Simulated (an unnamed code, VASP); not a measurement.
**MnH2: VASP beside the unnamed code**

```xyz
6
Lattice="0.0000 2.5691 2.5691 2.5691 0.0000 2.5691 2.5691 2.5691 0.0000" Properties=species:S:1:pos:R:3 pbc="T T T"
Mn    2.5691    2.5691    2.5691
Mn    1.2845    1.2845    1.2845
H     3.2104    4.4968    3.2104
H     3.2104    3.2104    4.4968
H     4.4968    4.4968    4.4968
H     4.4968    3.2104    3.2104
```

Change from the starting cell: species swapped into the YMn2 type (Fd-3m, No. 227).

Alike in both runs: functional PBE; k mesh 12 × 12 × 12; occupations gaussian, width 0.1 eV; collinear spin.

The unnamed code relaxed the structure, and its values are those at the end. VASP's run is a single point on that final structure, the one shown.

```csv
,VASP,unnamed code
version,VASP 6.6.1,unnamed code
potentials or method,"VASP PAW PBE potentials, release 64 (Mn_pv, H)","scalar-relativistic, plane waves, PAW"
plane-wave cutoff (eV),520,420
valence electrons in the cell,30,34
```

|  | VASP | unnamed code | unnamed code less VASP |
| --- | --- | --- | --- |
| gap on the k mesh at the Fermi level (eV) | none | none | - |
| pressure (GPa) | 0.1 | 0.0 | -0.12 |
| rms of the force components (eV/Å) | 0.004 | 0.004 | +0.0001 |
| net moment per atom (μB) | 0.00 | 0.00 | 0.000 |
| size of the moment on the site where the two differ most (μB) | 1.12 | 1.00 | -0.119 |

Site moments also hang on the region over which each program counts them. A gap of «none» marks a metal or a gap that the smearing closes. VASP's potentials hold 30 valence electrons a cell and the unnamed code's 34, so a difference there can come from the potentials and not from the codes.

Time and hardware:

|  | VASP | unnamed code |
| --- | --- | --- |
| wall time | not given | 51 s |
| run on | 1 core | 1 thread |
| processor | Intel Xeon Platinum 8488C (Sapphire Rapids) | Intel Xeon Platinum 8488C (Sapphire Rapids) |
| launch command | `mpirun -np 1 vasp_std > vasp.out` | `dft run input.yaml --threads 1 --pin off --max-ram 2048MiB --backend cpu --events-out ev --progress --plain --runs-dir out` |

Each time is that of a single run on a host shared with other jobs, which can slow it. The unnamed code's time covers its whole relaxation, of 4 steps. The unnamed code was a development build.
